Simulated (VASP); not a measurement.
A run of VASP 6.6.1:

The input INCAR:

```
PREC = Accurate ; ENCUT = 520
EDIFF = 1E-6 ; ISMEAR = 0
SIGMA = 0.15 ; LREAL = F
LASPH = T ; NELM = 60
ALGO = Normal ; ISIF = 2
LWAVE = F ; LCHARG = F
NBANDS = 14
```

Contents of KPOINTS:

```
regular mesh
0
Gamma
  18 18 18
```

POSCAR

```
TiH
1.0
    0.0000000000      2.0516219871      2.0516219871
    2.1474327339      0.0000000000      2.0516219871
    2.1474327339      2.0516219871      0.0000000000
Ti H
1 1
Direct
   -0.0005727448      0.0005727448      0.0005727448
    0.5271979928      0.4728020072      0.4728020072
```

Potentials or basis: VASP PAW LDA potentials, release 64 (Ti_sv, H).

Command:

```console
$ cat potpaw_LDA.64/Ti_sv/POTCAR potpaw_LDA.64/H/POTCAR > POTCAR
$ mpirun -np 1 vasp_std > vasp.out
```

Hardware: 1 thread of Intel Xeon 8259CL, with other jobs on the host.

Problem. Estimate the wall time of this run.

Solution. Wall time 2.3 min on 1 thread of Intel Xeon 8259CL, with other jobs on the host, peak memory 0.23 GiB. Counts: scf iterations 13, k points 480.
